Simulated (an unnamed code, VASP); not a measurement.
One calculation of Al, two programs

```
Al
1.0
     2.81653    0.00000    0.00000
     0.00000    3.98318    0.00000
     0.00000    0.00000   21.63310
Al
5
Direct
  0.00000 0.00000 0.37340
  0.50000 0.50000 0.43490
  0.00000 0.00000 0.50000
  0.50000 0.50000 0.56510
  0.00000 0.00000 0.62660
```

Alike in both runs: functional LDA; k mesh 14 × 10 × 1; occupations fermi-dirac, width 0.08 eV; no spin polarisation.

The unnamed code relaxed the structure, and its values are those at the end. VASP's run is a single point on that final structure, the one shown.

|  | VASP | unnamed code |
| --- | --- | --- |
| version | VASP 6.6.1 | unnamed code |
| potentials or method | VASP PAW LDA potentials, release 64 (Al) | PAW with the unnamed code's default frozen-core files, scalar-relativistic |
| plane-wave cutoff (eV) | 520 | 420 |
| valence electrons in the cell | 15 | 15 |

The unnamed code gave:

```
rms of the force components (eV/Å) : 0.001
```

Problem. Estimate VASP's values.

Solution. rms of the force components (eV/Å): 0.003.

LDA's correlation is that of Perdew and Zunger in VASP and of Perdew and Wang (1992) in the unnamed code. The unnamed code's warnings: stress scf threshold loose.

Cost of the runs:

|  | unnamed code | VASP |
| --- | --- | --- |
| wall time | 14 s | not given |
| run on | 2 threads | 1 core |
| processor | Intel Xeon 6975P-C (Granite Rapids) | AMD EPYC 9R45 (Zen 5) |
| launch command | `dft run input.yaml --threads 2 --pin off --max-ram 4096MiB --backend cpu --events-out ev --progress --plain --runs-dir out` | `mpirun -np 1 vasp_std > vasp.out` |

Each run was timed once on a host shared with other jobs, which can slow it. The unnamed code's time covers its whole relaxation, of 4 steps. The unnamed code was a development build. These times show the scale of the cost.
